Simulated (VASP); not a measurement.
Input of a VASP 6.6.1 run:

INCAR

```
SYSTEM = Pd
PREC = Accurate
ENCUT = 500
EDIFF = 1E-6
ISMEAR = -1
SIGMA = 0.05
LREAL = .False.
LASPH = .True.
NELM = 120
ALGO = Normal
ISIF = 2
LWAVE = .False.
LCHARG = .False.
GGA = PS
NBANDS = 11
GGA_COMPAT = .False.
```

File KPOINTS:

```
Automatic mesh
0
Gamma
  14 14 14
  0 0 0
```

Contents of POSCAR:

```
Pd
1.0
    0.0000000000      1.9382815367      1.9382815367
    1.9382815367      0.0000000000      1.9382815367
    1.9382815367      1.9382815367      0.0000000000
Pd
1
Direct
    0.0000000000      0.0000000000      0.0000000000
```

Potentials or basis: VASP PAW PBE potentials, release 64 (Pd).

Run with:

```sh
$ cat potpaw_PBE.64/Pd/POTCAR > POTCAR
$ mpirun -np 1 vasp_std > vasp.out
```

(1) What does it give for the band gap on the k mesh?

(2) What does it give for the pressure?

## Answers

(1) zero (bands 5 and 6 overlap by 1.63 eV).

(2) -0.2 GPa.

Caveat: the PAW data sets were made with another functional, which shifts forces and pressure a little.

Time and hardware: the PBEsol single point behind this needed 12 s on one MPI rank of Intel Xeon 8481C. The host was shared with other jobs.
